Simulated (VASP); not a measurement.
Crystal: Pb.

```
Pb
1.0
     0.00000    2.47502    2.47502
     2.47502    0.00000    2.47502
     2.47502    2.47502    0.00000
Pb
1
Direct
  0.00000 0.00000 0.00000
```

* Program: VASP 6.6.1
* Task: relaxation of cell and atoms
* Functional: LDA
* Potentials or basis: VASP PAW LDA potentials, release 64 (Pb_d)
* Cutoff: 600 eV
* k mesh: 9 × 9 × 9
* Occupations: fermi-dirac, width 0.02 eV
* Spin: no spin polarisation

At the start: pressure -2.1 GPa; volume 30.32 Å³/atom.

Question: How do energy, volume and symmetry change on relaxing?

Answer: Over 3 steps the energy falls by 8.3 meV/atom and the volume is 29.09 Å³/atom (-4.1 %); space group Fm-3m (No. 225, to 0.1 Å) before and after.

The path:
```
step  energy change (eV)  largest force (eV/Å)  pressure (GPa)  volume (Å³)
   1              0.0000                0.0000           -2.09        30.32
   2             -0.0070                0.0000            0.95        28.62
   3             -0.0083                0.0000           -0.02        29.09
```

Final structure:
```
CELL_PARAMETERS angstrom
0.00000 2.44102 2.44102
2.44102 0.00000 2.44102
2.44102 2.44102 0.00000
ATOMIC_POSITIONS crystal
Pb 0.00000 0.00000 0.00000
```

A run of the LDA cell relaxation behind this took 11 s of wall time on one MPI rank of Intel Xeon 6975P-C (Granite Rapids). The command was `mpirun -np 1 vasp_std > vasp.out`. The host was shared, so the time is rough.
